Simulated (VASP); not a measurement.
# Ti4Al4H (P4/mmm) in VASP: relaxation of cell and atoms with PBE

Aim: the relaxation of cell and atoms of Ti4Al4H with PBE.

Program: VASP 6.6.1. These are calculated values, not measurements. Logs are shortened: lines on timing, memory, paths and dates and some standing lists are left out, and cuts for length are marked.

**1. The cell of the first run**

The structure is tetragonal, space group P4/mmm (No. 123). Conventional cell: a = 5.655 Å, b = 5.655 Å, c = 4.105 Å, α = 90.00°, β = 90.00°, γ = 90.00°. Ti (site symmetry m2m) has 1 H at 2.01 Å and 4 Ti at 2.81 to 2.85 Å and 8 Al at 2.86 to 2.88 Å within 2.9 Å. Al (site symmetry mmm) has 4 Al at 2.83 Å and 8 Ti at 2.87 Å and 4 H at 3.49 Å within 3.7 Å. Within 3.7 Å of Al (site symmetry 4/mmm) lie 4 Al at 2.83 Å and 8 Ti at 2.86 Å. Al (site symmetry 4/mmm) has 2 H at 2.05 Å within 2.7 Å. Within 2.7 Å of H (site symmetry 4/mmm) lie 4 Ti at 2.01 Å and 2 Al at 2.05 Å.

**2. Relaxation of cell and atoms, PBE**

INCAR

```
  PREC = Accurate
  ENCUT = 600
  EDIFF = 1E-6
  ISMEAR = 0
  SIGMA = 0.1
  LREAL = F
  LASPH = T
  NELM = 80
  ALGO = Normal
  ISIF = 3
  LWAVE = F
  LCHARG = F
  GGA = PE
  IBRION = 2
  NSW = 90
  EDIFFG = -0.025
```

KPOINTS

```
regular mesh
0
Gamma
  6 6 8
```

POSCAR

```
Ti4Al4H
1.0
    5.6551801998      0.0000000000      0.0000000000
    0.0000000000      5.6551801998      0.0000000000
    0.0000000000      0.0000000000      4.1051446173
Ti Al H
4 4 1
Direct
    0.2482163401      0.2482163401      0.5000000000
    0.2482163401      0.7517836599      0.5000000000
    0.7517836599      0.2482163401      0.5000000000
    0.7517836599      0.7517836599      0.5000000000
    0.0000000000      0.5000000000      0.0000000000
    0.0000000000      0.0000000000      0.0000000000
    0.5000000000      0.5000000000      0.0000000000
    0.5000000000      0.0000000000      0.0000000000
    0.5000000000      0.5000000000      0.5000000000
```

Potentials or basis: VASP PAW PBE potentials, release 64 (Ti_sv, Al, H).

On the command line:

```sh
cat potpaw_PBE.64/Ti_sv/POTCAR potpaw_PBE.64/Al/POTCAR potpaw_PBE.64/H/POTCAR > POTCAR
mpirun -np 1 vasp_std > vasp.out
```

OUTCAR:

```text
PREC = Accurate
   ENCUT = 600
   EDIFF = 1E-6
   ISMEAR = 0
   LREAL = F
   LASPH = T
   NELM = 80
   ISIF = 3
   GGA = PE
   IBRION = 2
   NSW = 90
   EDIFFG = -0.025

 ion  position               nearest neighbor table
   1  0.248  0.248  0.500-   2 2.81   3 2.81   3 2.85   2 2.85   6 2.86   6 2.86   8 2.87   5 2.87
                             5 2.87   8 2.87   7 2.88   7 2.88
   2  0.248  0.752  0.500-   1 2.81   4 2.81   4 2.85   1 2.85   6 2.86   6 2.86   5 2.87   5 2.87
                             8 2.87   8 2.87   7 2.88   7 2.88
   3  0.752  0.248  0.500-   1 2.81   4 2.81   4 2.85   1 2.85   6 2.86   6 2.86   5 2.87   5 2.87
                             8 2.87   8 2.87   7 2.88   7 2.88
   4  0.752  0.752  0.500-   2 2.81   3 2.81   3 2.85   2 2.85   6 2.86   6 2.86   5 2.87   8 2.87
                             8 2.87   5 2.87   7 2.88   7 2.88
   5  0.000  0.500  0.000-   6 2.83   7 2.83   6 2.83   7 2.83   1 2.87   2 2.87   1 2.87   2 2.87
                             3 2.87   4 2.87   3 2.87   4 2.87
   6  0.000  0.000  0.000-   5 2.83   8 2.83   5 2.83   8 2.83   1 2.86   2 2.86   1 2.86   2 2.86
                             3 2.86   4 2.86   3 2.86   4 2.86
   7  0.500  0.500  0.000-   9 2.05   9 2.05   5 2.83   8 2.83   8 2.83   5 2.83   3 2.88   1 2.88
                             2 2.88   3 2.88   4 2.88   4 2.88   1 2.88   2 2.88
   8  0.500  0.000  0.000-   6 2.83   7 2.83   7 2.83   6 2.83   1 2.87   2 2.87   1 2.87   2 2.87
                             3 2.87   4 2.87   3 2.87   4 2.87
   9  0.500  0.500  0.500-   7 2.05   7 2.05

  LATTYP: Found a simple tetragonal cell.
 ALAT       =     5.6551801998
 C/A-ratio  =     0.7259087195

  Lattice vectors:

 A1 = (   5.6551801998,   0.0000000000,   0.0000000000)
 A2 = (   0.0000000000,   5.6551801998,   0.0000000000)
 A3 = (   0.0000000000,   0.0000000000,   4.1051446173)

Analysis of symmetry for initial positions (statically):
=====================================================================
 Subroutine PRICEL returns:
 Original cell was already a primitive cell.

 Routine SETGRP: Setting up the symmetry group for a
 simple tetragonal supercell.

 Subroutine GETGRP returns: Found 16 space group operations
 (whereof 16 operations were pure point group operations)
[... 201 lines left out ...]
 POSITION                                       TOTAL-FORCE (eV/Angst)
 -----------------------------------------------------------------------------------
      1.40371      1.40371      2.05257        -0.009240     -0.009240     -0.000000
      1.40371      4.25147      2.05257        -0.009240      0.009240      0.000000
      4.25147      1.40371      2.05257         0.009240     -0.009240     -0.000000
      4.25147      4.25147      2.05257         0.009240      0.009240     -0.000000
      0.00000      2.82759      0.00000         0.000000      0.000000     -0.000000
      0.00000      0.00000      0.00000         0.000000      0.000000     -0.000000
      2.82759      2.82759      0.00000         0.000000      0.000000     -0.000000
      2.82759      0.00000      0.00000         0.000000      0.000000     -0.000000
      2.82759      2.82759      2.05257         0.000000      0.000000     -0.000000
 -----------------------------------------------------------------------------------
    total drift:                                0.000000      0.000000      0.000000

  FREE ENERGIE OF THE ION-ELECTRON SYSTEM (eV)
  ---------------------------------------------------
  free  energy   TOTEN  =       -52.9946093302 eV

  energy  without entropy=      -52.9654586765  energy(sigma->0) =      -52.98003400

--------------------------------------- Ionic step        2  -------------------------------------------

 number of electron      61.0000000 magnetization

 Free energy of the ion-electron system (eV)
  ---------------------------------------------------
  ext. energy  EPLUGINS =         0.00000000
  ---------------------------------------------------
  free energy    TOTEN  =       -52.99515678 eV

  energy without entropy =      -52.96619407  energy(sigma->0) =      -52.98067542

 E-fermi :   8.4397     XC(G=0): -11.0805

 val. band max:        8.4372029932   @ k =   0.5000   0.1667   0.0000
 cond. band min:       8.4399992483   @ k =   0.1667   0.0000   0.2500
 fundamental gap:      0.0027962550
 Fermi energy:         8.4397028893

 k-point     1 :       0.0000    0.0000    0.0000
  band No.  band energies     occupation
      1     -48.2081      2.00000
      2     -48.1490      2.00000
      3     -48.1490      2.00000
      4     -48.0924      2.00000
      5     -24.6966      2.00000
      6     -24.6176      2.00000
[... 925 lines left out ...]
     35       9.6294      0.00000
     36       9.8000      0.00000

 [... further k-points ...]

------------------------ aborting loop because EDIFF is reached ----------------------------------------

  FORCE on cell =-STRESS in cart. coord.  units (eV):
  Direction    XX          YY          ZZ          XY          YZ          ZX
  --------------------------------------------------------------------------------------
  -------------------------------------------------------------------------------------
  Total       -0.0073774     -0.0073774      0.2245871      0.0000000      0.0000000      0.0000000
  in kB       -0.0902135     -0.0902135      2.7463434      0.0000000      0.0000000      0.0000000
  external PRESSURE =       0.8553055 kB  Pullay stress =       0.0000000 kB

 VOLUME and BASIS-vectors are now :
 -----------------------------------------------------------------------------
  energy-cutoff  :      600.00
  volume of cell :      131.02
      direct lattice vectors                 reciprocal lattice vectors
     5.647247327  0.000000000  0.000000000     0.177077422  0.000000000  0.000000000
     0.000000000  5.647247327 -0.000000000     0.000000000  0.177077422 -0.000000000
     0.000000000  0.000000000  4.108345537     0.000000000  0.000000000  0.243406985

 POSITION                                       TOTAL-FORCE (eV/Angst)
 -----------------------------------------------------------------------------------
      1.40129      1.40129      2.05417        -0.004108     -0.004108      0.000000
      1.40129      4.24595      2.05417        -0.004108      0.004108     -0.000000
      4.24595      1.40129      2.05417         0.004108     -0.004108      0.000000
      4.24595      4.24595      2.05417         0.004108      0.004108     -0.000000
      0.00000      2.82362      4.10835         0.000000     -0.000000      0.000000
      0.00000      0.00000      4.10835         0.000000     -0.000000      0.000000
      2.82362      2.82362      4.10835         0.000000     -0.000000      0.000000
      2.82362      0.00000      4.10835         0.000000     -0.000000      0.000000
      2.82362      2.82362      2.05417         0.000000     -0.000000      0.000000
 -----------------------------------------------------------------------------------
    total drift:                                0.000000      0.000000      0.000000

  FREE ENERGIE OF THE ION-ELECTRON SYSTEM (eV)
  ---------------------------------------------------
  free  energy   TOTEN  =       -52.9951567760 eV

  energy  without entropy=      -52.9661940695  energy(sigma->0) =      -52.98067542

 reached required accuracy - stopping structural energy minimisation
```

OSZICAR:

```text
N       E                     dE             d eps       ncg     rms          rms(c)
DAV:   1     0.752640197246E+03    0.75264E+03   -0.31656E+04  3616   0.201E+03
DAV:   2     0.433069112134E+02   -0.70933E+03   -0.69996E+03  3600   0.593E+02
DAV:   3    -0.467855349465E+02   -0.90092E+02   -0.87908E+02  5740   0.176E+02
[... 15 lines left out ...]
DAV:   3    -0.529950934059E+02    0.60793E-03   -0.25530E-03  5460   0.274E-01    0.615E-02
DAV:   4    -0.529950985872E+02   -0.51813E-05   -0.53789E-04  5376   0.950E-02    0.328E-02
DAV:   5    -0.529951464392E+02   -0.47852E-04   -0.94745E-05  4568   0.412E-02    0.168E-02
DAV:   6    -0.529951570200E+02   -0.10581E-04   -0.70219E-05  5188   0.437E-02    0.775E-03
DAV:   7    -0.529951565943E+02    0.42575E-06   -0.15225E-05  5116   0.274E-02    0.523E-03
DAV:   8    -0.529951567760E+02   -0.18169E-06   -0.12581E-06  2680   0.818E-03
   2 F= -.52995157E+02 E0= -.52980675E+02  d E =-.547446E-03
```

Wall time 8.2 min (1 thread of Intel Xeon Platinum 8488C (Sapphire Rapids), shared host); peak memory 0.43 GiB.

Results:

- Free energy: -52.9952 eV
- Relaxed volume: 14.56 Å³/atom
- Relaxed cell: a = 5.647 Å, b = 5.647 Å, c = 4.108 Å, α = 90.00°, β = 90.00°, γ = 90.00°
- Space group after relaxing (to 0.1 Å): P4/mmm (No. 123)
- Energy gained by relaxing: 0.1 meV/atom
- Ionic steps: 2
- Pressure after relaxing: 0.1 GPa
- Largest force after relaxing: 0.006 eV/Å
- Band gap on the k mesh: zero (an odd number of electrons rules out a gap without spin polarisation)

Forces on the atoms (eV/Å):
```
Ti  -0.004 -0.004  0.000
Ti  -0.004  0.004  0.000
Ti   0.004 -0.004  0.000
Ti   0.004  0.004  0.000
Al   0.000  0.000  0.000
Al   0.000  0.000  0.000
Al   0.000  0.000  0.000
Al   0.000  0.000  0.000
H    0.000  0.000  0.000
```

Stress tensor (GPa, compression positive):
```
-0.01  0.00  0.00
 0.00 -0.01  0.00
 0.00  0.00  0.27
```

Step by step:
```csv
step,energy change (eV),largest force (eV/Å),pressure (GPa),volume (Å³)
1,0.0000,0.0131,-0.15,131.29
2,-0.0005,0.0058,0.09,131.02
```

Final structure:
```yaml
crystal:
  lattice:
    - [5.64725, 0.00000, 0.00000]
    - [0.00000, 5.64725, 0.00000]
    - [0.00000, 0.00000, 4.10835]
  atoms:
    - { symbol: Ti, position: [0.24814, 0.24814, 0.50000] }
    - { symbol: Ti, position: [0.24814, 0.75186, 0.50000] }
    - { symbol: Ti, position: [0.75186, 0.24814, 0.50000] }
    - { symbol: Ti, position: [0.75186, 0.75186, 0.50000] }
    - { symbol: Al, position: [0.00000, 0.50000, 0.00000] }
    - { symbol: Al, position: [0.00000, 0.00000, 0.00000] }
    - { symbol: Al, position: [0.50000, 0.50000, 0.00000] }
    - { symbol: Al, position: [0.50000, 0.00000, 0.00000] }
    - { symbol: H, position: [0.50000, 0.50000, 0.50000] }
```

Levels at points of the mesh, in eV from the Fermi level:
| k point | band 27 | band 28 | band 29 | band 30 | band 31 | band 32 | band 33 | band 34 |
| --- | --- | --- | --- | --- | --- | --- | --- | --- |
| (0.00, 0.00, 0.00) | -0.68 | -0.64 | -0.64 | -0.41 | -0.36 | -0.36 | -0.29 | -0.29 |
| (0.50, 0.00, 0.00) | -1.16 | -1.12 | -0.98 | -0.91 | -0.03 | 0.08 | 0.62 | 0.67 |
| (0.50, 0.50, 0.00) | -0.92 | -0.92 | -0.37 | -0.37 | -0.28 | -0.18 | 0.77 | 0.77 |
| (0.00, 0.00, 0.50) | -1.42 | -1.42 | -1.18 | -0.75 | 0.47 | 1.27 | 1.27 | 1.46 |
| (0.50, 0.00, 0.50) | -0.37 | -0.36 | -0.34 | -0.27 | 0.16 | 0.53 | 0.85 | 0.96 |
| (0.50, 0.50, 0.50) | -0.62 | -0.57 | 0.46 | 0.46 | 0.56 | 0.62 | 0.93 | 1.15 |
